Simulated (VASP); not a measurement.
# Si4BN3 (P1) in VASP: single point with PBE

Aim: the single point of Si4BN3 with PBE.

All numbers are computed with VASP 6.6.1; they aren't measurements. Logs are shortened: lines on timing, memory, paths and dates and some standing lists are left out, and cuts for length are marked.

## Step 1: The cell of the first run

The typed cell holds 8 atoms: a = 2.743 Å, b = 2.743 Å, c = 16.968 Å, α = 90.08°, β = 90.48°, γ = 119.98°.

## Step 2: Single point, PBE

INCAR reads:

```
SYSTEM = Si4BN3
ALGO = Normal ; EDIFF = 1E-7
ENCUT = 520 ; GGA = PE
ISIF = 2 ; ISMEAR = 0
LASPH = .True. ; LCHARG = .False.
LREAL = .False. ; LWAVE = .False.
NBANDS = 27 ; NELM = 100
PREC = Accurate ; SIGMA = 0.2
```

KPOINTS reads:

```
k-points
0
Gamma
  12 12 2
  0 0 0
```

POSCAR reads:

```
Si4BN3
1.0
    2.7433063469      0.0004359586     -0.0116281711
   -1.3713039337      2.3760250315     -0.0018817463
   -0.0701154966     -0.0546935092     16.9680428099
Si B N
4 1 3
Direct
    0.4993268401     -0.0270348281      0.4837350117
    0.4893359009     -0.0333387783      0.3424142313
    0.4690561134      0.9586051021      0.0544530468
    0.4786314775      0.9642019649      0.1957778843
    0.0475648219      0.1027554585      0.7716872106
    0.3809288661      0.7698238621      0.7717782949
   -0.1645314085     -0.3587355381      0.5211783561
    0.1330207221      0.2903894236      0.0169759641
```

Potentials or basis: VASP PAW PBE potentials, release 64 (Si, B, N).

The run is started by

```console
cat potpaw_PBE.64/Si/POTCAR potpaw_PBE.64/B/POTCAR potpaw_PBE.64/N/POTCAR > POTCAR
mpirun -np 1 vasp_std > vasp.out
```

OUTCAR:

```text
SYSTEM = Si4BN3
   EDIFF = 1E-7
   ENCUT = 520
   GGA = PE
   ISIF = 2
   ISMEAR = 0
   LASPH = .True.
   LREAL = .False.
   NELM = 100
   PREC = Accurate

 ion  position               nearest neighbor table
   1  0.499  0.973  0.484-   7 1.71   7 1.71   7 1.71   2 2.40
   2  0.489  0.967  0.342-   1 2.40   4 2.49
   3  0.469  0.959  0.054-   8 1.71   8 1.71   8 1.71   4 2.40
   4  0.479  0.964  0.196-   3 2.40   2 2.49
   5  0.048  0.103  0.772-   6 1.58   6 1.58   6 1.59
   6  0.381  0.770  0.772-   5 1.58   5 1.58   5 1.59
   7  0.835  0.641  0.521-   1 1.71   1 1.71   1 1.71
   8  0.133  0.290  0.017-   3 1.71   3 1.71   3 1.71

  LATTYP: Found a triclinic cell.
 ALAT       =     2.7433310258
 B/A-ratio  =     1.0000071654
 C/A-ratio  =     6.4057982280
 COS(alpha) =     0.0012748143
 COS(beta)  =     0.2261229755
 COS(gamma) =     0.4997195736

  Lattice vectors:

 A1 = (  -2.7433063469,  -0.0004359586,   0.0116281711)
 A2 = (  -1.3713039337,   2.3760250315,  -0.0018817463)
 A3 = (  -4.0451932635,  -2.3222034395, -16.9429047214)

Analysis of symmetry for initial positions (statically):
=====================================================================
 Subroutine PRICEL returns:
 Original cell was already a primitive cell.

 Routine SETGRP: Setting up the symmetry group for a
 triclinic supercell.

 Subroutine GETGRP returns: Found  1 space group operations
 (whereof  1 operations were pure point group operations)
 out of a pool of  2 trial point group operations.

The static configuration has the point symmetry C_1 .

Analysis of symmetry for dynamics (positions and initial velocities):
=====================================================================
 Subroutine PRICEL returns:
 Original cell was already a primitive cell.

 Routine SETGRP: Setting up the symmetry group for a
 triclinic supercell.

 Subroutine GETGRP returns: Found  1 space group operations
 (whereof  1 operations were pure point group operations)
 out of a pool of  2 trial point group operations.

The dynamic configuration has the point symmetry C_1 .

 Subroutine INISYM returns: Found  1 space group operations
 (whereof  1 operations are pure point group operations),
 and found     1 'primitive' translations

----------------------------------------------------------------------------------------

                                     Primitive cell

  volume of cell :     110.6075

  direct lattice vectors                    reciprocal lattice vectors
     2.743306347  0.000435959 -0.011628171     0.364499462  0.210369693  0.002184278
    -1.371303934  2.376025032 -0.001881746    -0.000061129  0.420836781  0.001356241
    -0.070115497 -0.054693509 16.968042810     0.000249784  0.000190837  0.058935963

  length of vectors
     2.743331026  2.743350683 16.968275822     0.420856313  0.420838970  0.058936802

  position of ions in fractional coordinates (direct lattice)
     0.499326840  0.972965172  0.483735012
     0.489335901  0.966661222  0.342414231
     0.469056113  0.958605102  0.054453047
     0.478631478  0.964201965  0.195777884
     0.047564822  0.102755458  0.771687211
     0.380928866  0.769823862  0.771778295
     0.835468592  0.641264462  0.521178356
     0.133020722  0.290389424  0.016975964

  ion indices of the primitive-cell ions
   primitive index   ion index
                 1           1
                 2           2
                 3           3
                 4           4
                 5           5
                 6           6
                 7           7
                 8           8

----------------------------------------------------------------------------------------

 KPOINTS: k-points

Automatic generation of k-mesh.
 Grid dimensions read from file:
 generate k-points for:   12   12    2

 Generating k-lattice:

  Cartesian coordinates                     Fractional coordinates (reciprocal lattice)
     0.030374955  0.017530808  0.000182023     0.083333333 -0.000000000  0.000000000
    -0.000005094  0.035069732  0.000113020    -0.000000000  0.083333333  0.000000000
     0.000124892  0.000095418  0.029467982     0.000000000 -0.000000000  0.500000000

  Length of vectors
     0.035071359  0.035069914  0.029468401

  Shift w.r.t. Gamma in fractional coordinates (k-lattice)
     0.000000000  0.000000000  0.000000000

 Subroutine IBZKPT returns following result:
 ===========================================

 Found    148 irreducible k-points:

 Following reciprocal coordinates:
            Coordinates               Weight
  0.000000  0.000000  0.000000      1.000000
  0.083333  0.000000  0.000000      2.000000
  0.166667  0.000000  0.000000      2.000000
  0.250000  0.000000  0.000000      2.000000
  0.333333  0.000000 -0.000000      2.000000
  0.416667  0.000000 -0.000000      2.000000
[... 16 lines left out ...]
  0.250000  0.166667  0.000000      2.000000
  0.333333  0.166667  0.000000      2.000000
 [... further k-points ...]
   k-points           NKPTS =    148   k-points in BZ     NKDIM =    148   number of bands    NBANDS=     27
   number of dos      NEDOS =    301   number of ions     NIONS =      8
   total plane-waves  NPLWV =  50400
   dimension x,y,z NGX =    20 NGY =   20 NGZ =  126
   dimension x,y,z NGXF=    40 NGYF=   40 NGZF=  252
   ions per type =               4   1   3
   NGX,Y,Z   is equivalent  to a cutoff of  12.12, 12.12, 12.34 a.u.
   NGXF,Y,Z  is equivalent  to a cutoff of  24.24, 24.24, 24.69 a.u.
 SYSTEM =  Si4BN3
   PREC   = accura    normal or accurate (medium, high low for compatibility)
   ISTART =      0    job   : 0-new  1-cont  2-samecut
   ICHARG =      2    charge: 1-file 2-atom 10-const
   ISPIN  =      1    spin polarized calculation?
   LNONCOLLINEAR =      F non collinear calculations
   LSORBIT =      F    spin-orbit coupling
   LASPH  =      T    aspherical Exc in radial PAW
   ENCUT  =  520.0 eV  38.22 Ry    6.18 a.u.   5.10  5.10 31.55*2*pi/ulx,y,z
   NELM   =    100;   NELMIN=  2; NELMDL= -5     # of ELM steps
   EDIFF  = 0.1E-06   stopping-criterion for ELM
   LREAL  =      F    real-space projection
   EDIFFG = 0.1E-05   stopping-criterion for IOM
   NSW    =      0    number of steps for IOM
   IBRION =     -1    ionic relax: 0-MD 1-quasi-New 2-CG
   NFREE  =      0    steps in history (QN), initial steepest desc. (CG)
   ISIF   =      2    stress and relaxation
   ISYM   =      2    0-nonsym 1-usesym 2-fastsym
   POTIM  = 0.5000    time-step for ionic-motion
   TEBEG  =    0.0;   TEEND  =   0.0 temperature during run
   PSTRESS=    0.0 pullay stress
   NELECT =      34.0000    total number of electrons
   NUPDOWN=      -1.0000    fix difference up-down
   EMIN   =  10.00;   EMAX   =-10.00  energy-range for DOS
   EFERMI =   0.00;   METHOD = LEGACY
   ISMEAR =     0;   SIGMA  =   0.20  broadening in eV -4-tet -1-fermi 0-gaus
   EFERMI_NEDOS =   21; number of points for ismear=-14 and -15
   IALGO  =     38    algorithm
   IMIX   =      4    mixing-type and parameters
     AMIX     =   0.40;   BMIX     =  1.00
     AMIX_MAG =   1.60;   BMIX_MAG =  1.00
  volume/ion in A,a.u.               =      13.83        93.30
  Fermi-wavevector in a.u.,A,eV,Ry     =   1.104857  2.087878 16.608765  1.220710
  Thomas-Fermi vector in A             =   2.241336
   LORBIT       =      0    0 simple, 1 ext, 2 COOP (PROOUT), +10 PAW based schemes
   GGA     = PE    functional components
   LHFCALC =     F    Hartree Fock is set to
   AEXX    =    0.0000 exact exchange contribution
   IVDW    =     0    specifies the selected vdW correction
   LEPSILON=     F    determine dielectric tensor
   LRPA    =     F    only Hartree local field effects (RPA)
 non-spin polarized calculation
 Gauss-broadening in eV      SIGMA  =   0.20
  energy-cutoff  :      520.00
  volume of cell :      110.61
 maximum number of plane-waves:      3001
   NGX = 11   NGY = 11   NGZ = 63

 number of electron      34.0000001 magnetization

 Free energy of the ion-electron system (eV)
  ---------------------------------------------------
  ext. energy  EPLUGINS =         0.00000000
  ---------------------------------------------------
  free energy    TOTEN  =       -56.60558622 eV

  energy without entropy =      -56.58741338  energy(sigma->0) =      -56.59649980

 E-fermi :   5.6142     XC(G=0):  -9.5228

 val. band max:        5.5771197861   @ k =   0.4167   0.1667   0.5000
 cond. band min:       5.6835878158   @ k =   0.2500   0.2500   0.0000
 fundamental gap:      0.1064680297
 Fermi energy:         5.6142094770

 k-point     1 :       0.0000    0.0000    0.0000
  band No.  band energies     occupation
      1     -14.2272      2.00000
      2     -14.2226      2.00000
      3     -11.3817      2.00000
      4      -7.3992      2.00000
      5      -5.8582      2.00000
      6      -3.0090      2.00000
[... 19 lines left out ...]
     26      13.8927      0.00000
     27      14.2067      0.00000

 k-point     2 :       0.0833    0.0000    0.0000
  band No.  band energies     occupation
      1     -14.0985      2.00000
      2     -14.0939      2.00000
      3     -11.2746      2.00000
      4      -7.2262      2.00000
      5      -5.6925      2.00000
      6      -2.8624      2.00000
[... 19 lines left out ...]
     26      13.8696      0.00000
     27      13.9573      0.00000

 k-point     3 :       0.1667    0.0000    0.0000
  band No.  band energies     occupation
      1     -13.7218      2.00000
      2     -13.7173      2.00000
      3     -10.9612      2.00000
      4      -6.7099      2.00000
      5      -5.2017      2.00000
      6      -2.4425      2.00000
[... 594 lines left out ...]
      1     -12.1146      2.00000
      2     -12.1100      2.00000
      3      -9.6307      2.00000
      4      -4.3413      2.00000
      5      -3.7833      2.00000
      6      -3.2938      2.00000
[... 19 lines left out ...]
     26      12.5401      0.00000
     27      13.1364      0.00000

 k-point    24 :       0.3333    0.1667    0.0000
  band No.  band energies     occupation
      1     -11.4850      2.00000
      2     -11.4805      2.00000
      3      -9.1175      2.00000
      4      -4.5758      2.00000
      5      -4.5535      2.00000
      6      -2.5495      2.00000
[... 19 lines left out ...]
     26      12.2034      0.00000
     27      13.1896      0.00000

 [... further k-points ...]

------------------------ aborting loop because EDIFF is reached ----------------------------------------

  FORCE on cell =-STRESS in cart. coord.  units (eV):
  Direction    XX          YY          ZZ          XY          YZ          ZX
  --------------------------------------------------------------------------------------
  -------------------------------------------------------------------------------------
  Total        0.0200211      0.0264187     -0.1675913     -0.0255068      0.0559530     -0.0013050
  in kB        0.2900109      0.3826808     -2.4276015     -0.3694729      0.8104926     -0.0189039
  external PRESSURE =      -0.5849700 kB  Pullay stress =       0.0000000 kB

 VOLUME and BASIS-vectors are now :
 -----------------------------------------------------------------------------
  energy-cutoff  :      520.00
  volume of cell :      110.61
      direct lattice vectors                 reciprocal lattice vectors
     2.743306347  0.000435959 -0.011628171     0.364499462  0.210369693  0.002184278
    -1.371303934  2.376025032 -0.001881746    -0.000061129  0.420836781  0.001356241
    -0.070115497 -0.054693509 16.968042810     0.000249784  0.000190837  0.058935963

 POSITION                                       TOTAL-FORCE (eV/Angst)
 -----------------------------------------------------------------------------------
      0.00166      2.28555      8.20040        -0.001498      0.000135      0.022341
     -0.00720      2.27830      5.80259        -0.003718      0.005738     -0.001770
     -0.03159      2.27490      0.91670         0.006320      0.003865     -0.032008
     -0.02291      2.28047      3.31459         0.004038     -0.003963      0.001069
     -0.06453      0.20196     13.09328        -0.007179      0.015579      0.021874
     -0.06477      1.78708     13.08969         0.007350     -0.013431     -0.022160
      1.37604      1.49552      8.83245         0.001206      0.004449     -0.031322
     -0.03449      0.68910      0.28596        -0.006519     -0.012373      0.041976
 -----------------------------------------------------------------------------------
    total drift:                                0.000045     -0.000238     -0.000254

  FREE ENERGIE OF THE ION-ELECTRON SYSTEM (eV)
  ---------------------------------------------------
  free  energy   TOTEN  =       -56.6055862228 eV

  energy  without entropy=      -56.5874133826  energy(sigma->0) =      -56.59649980
```

Run time: 3.8 min. Hardware: 1 thread of Intel Xeon 6975P-C (Granite Rapids), shared host; peak memory 0.47 GiB.

What came out:

```yaml
Free_energy: -56.6056 eV
Pressure: -0.1 GPa
Largest_force: 0.044 eV/Å
Band_gap_on_the_k_mesh: zero (bands 17 and 18 overlap by 4.27 eV)
```

Forces on the atoms (eV/Å):
```
Si  -0.001  0.000  0.022
Si  -0.004  0.006 -0.002
Si   0.006  0.004 -0.032
Si   0.004 -0.004  0.001
B   -0.007  0.016  0.022
N    0.007 -0.013 -0.022
N    0.001  0.004 -0.031
N   -0.007 -0.012  0.042
```

Levels at points of the mesh, in eV from the Fermi level:
| k point | band 15 | band 16 | band 17 | band 18 | band 19 | band 20 |
| --- | --- | --- | --- | --- | --- | --- |
| (0.00, 0.00, 0.00) | -2.41 | -1.67 | 1.87 | 4.33 | 5.24 | 6.57 |
| (0.50, 0.00, 0.00) | -3.77 | -2.52 | -1.52 | 0.17 | 1.29 | 1.85 |
| (0.00, 0.50, 0.00) | -3.75 | -2.53 | -1.53 | 0.19 | 1.27 | 1.86 |
| (0.50, 0.50, 0.00) | -3.78 | -2.51 | -1.52 | 0.17 | 1.29 | 1.85 |
| (0.00, 0.00, 0.50) | -2.41 | -1.69 | 1.92 | 4.14 | 5.54 | 6.35 |
| (0.50, 0.00, 0.50) | -3.77 | -2.52 | -1.52 | 0.17 | 1.29 | 1.85 |
| (0.00, 0.50, 0.50) | -3.76 | -2.53 | -1.53 | 0.19 | 1.27 | 1.86 |
| (0.50, 0.50, 0.50) | -3.78 | -2.51 | -1.52 | 0.17 | 1.29 | 1.85 |

The gap in the log of VASP goes by the Fermi energy; the results here count the filled bands.